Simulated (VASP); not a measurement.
Wanted: the native input for a VASP 6.6.1 run.

```
Task                   : relaxation of cell and atoms
Functional             : r2SCAN
Potentials or basis    : VASP PAW PBE potentials, release 64 (Si, C)
Cutoff                 : 600 eV
k mesh                 : 16 × 16 × 8
Occupations            : fermi-dirac, width 0.05 eV
Spin                   : no spin polarisation
Dipole correction      : no
Further INCAR settings : ALGO = Normal; EDIFF = 1e-06; IBRION = 2; EDIFFG = -0.002; NSW = 100; ISIF = 3
```

Crystal: SiC.

```
CELL_PARAMETERS angstrom
3.07600 0.00000 0.00000
-1.53800 2.66389 0.00000
0.00000 0.00000 5.04800
ATOMIC_POSITIONS crystal
Si 0.33333 0.66667 0.00000
Si 0.66667 0.33333 0.50000
C 0.33333 0.66667 0.38500
C 0.66667 0.33333 0.88500
```

These files were run (other wordings do the same):

POSCAR

```
SiC
1.0
    3.0760000000      0.0000000000      0.0000000000
   -1.5380000000      2.6638941420      0.0000000000
    0.0000000000      0.0000000000      5.0480000000
Si C
2 2
Direct
    0.3333333333      0.6666666667      0.0000000000
    0.6666666667      0.3333333333      0.5000000000
    0.3333333333      0.6666666667      0.3850000000
    0.6666666667      0.3333333333      0.8850000000
```

INCAR.step1

```
PREC = Accurate
ENCUT = 600
ISMEAR = -1
SIGMA = 0.05
LREAL = False
LASPH = True
NELM = 80
GGA = PE
ALGO = Normal
EDIFF = 1E-4
LWAVE = True
LCHARG = False
```

INCAR.step2

```
PREC = Accurate
ENCUT = 600
EDIFF = 1E-6
ISMEAR = -1
SIGMA = 0.05
LREAL = False
LASPH = True
NELM = 80
ALGO = Normal
ISIF = 3
LWAVE = False
LCHARG = False
METAGGA = R2SCAN
LMIXTAU = True
IBRION = 2
NSW = 100
EDIFFG = -0.002
ISTART = 1
```

KPOINTS

```
Automatic mesh
0
Gamma
  16 16 8
```

Potentials or basis: VASP PAW PBE potentials, release 64 (Si, C).

Launch:

```console
$ cat potpaw_PBE.64/Si/POTCAR potpaw_PBE.64/C/POTCAR > POTCAR
$ cp INCAR.step1 INCAR
$ mpirun -np 1 vasp_std > vasp.out
$ cp INCAR.step2 INCAR
$ mpirun -np 1 vasp_std > vasp.out
```

It gave:

| Property | Result |
| --- | --- |
| Relaxed volume | 10.32 Å³/atom |
| Relaxed cell | a = 3.074 Å, b = 3.074 Å, c = 5.046 Å, α = 90.00°, β = 90.00°, γ = 120.00° |
| Space group after relaxing (to 0.1 Å) | P6_3mc (No. 186) |
| Energy gained by relaxing | 9.3 meV/atom |
| Ionic steps | 13 |
| Pressure after relaxing | 0.0 GPa |
| Band gap on the k mesh | 2.72 eV (least direct gap 4.49 eV) |

Caveat: the PAW data sets were made with another functional, which shifts forces and pressure a little.

Wall time 55 min on 1 thread of Intel Xeon 8259CL (shared host), peak memory 0.25 GiB.
